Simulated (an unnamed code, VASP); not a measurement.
## One calculation of HfTe5Mo, two programs

```xyz
7
Lattice="8.4586 0.0000 0.0000 0.0000 8.4586 0.0000 0.0000 0.0000 5.0845" Properties=species:S:1:pos:R:3 pbc="T T T"
Hf    4.2293    4.2293    2.5423
Te    1.5398    4.2293    2.5423
Te    6.9188    4.2293    2.5423
Te    4.2293    1.5398    2.5423
Te    4.2293    6.9188    2.5423
Te    0.0000    0.0000    2.5423
Mo    0.0000    0.0000    0.0000
```

Alike in both runs: functional PBE; k mesh 3 × 3 × 3; occupations gaussian, width 0.2 eV; no spin polarisation.

The unnamed code relaxed the structure, and its values are those at the end. VASP's run is a single point on that final structure, the one shown.

|  | VASP | unnamed code |
| --- | --- | --- |
| version | VASP 6.6.1 | unnamed code |
| potentials or method | VASP PAW PBE potentials, release 64 (Hf_pv, Te, Mo_sv) | scalar-relativistic, plane waves, PAW |
| plane-wave cutoff (eV) | 500 | 420 |
| valence electrons in the cell | 54 | 120 |

The unnamed code gave:

```
gap on the k mesh at the Fermi level (eV) : none
pressure (GPa)                            : 0.4
rms of the force components (eV/Å)        : 0.018
```

Estimate VASP's values.

gap on the k mesh at the Fermi level (eV): none; pressure (GPa): 0.3; rms of the force components (eV/Å): 0.009.

A gap of «none» marks a metal or a gap that the smearing closes. VASP's potentials hold 54 valence electrons a cell and the unnamed code's 120, so a difference there can come from the potentials and not from the codes.

The k mesh is coarse, so the values compare programs but aren't converged. Neither program's run includes spin-orbit coupling.

Run times:

- unnamed code: 188 s of wall time on 1 thread of an Intel Xeon Platinum 8259CL (Skylake/Cascade Lake), started by `dft run input.yaml --threads 1 --pin off --max-ram 2560MiB --backend cpu --events-out ev --progress --plain --runs-dir out`.

Each run was timed once on a shared host, so it is rough. The unnamed code's time covers its whole relaxation, of 16 steps. The unnamed code was a development build. These times show the scale of the cost.
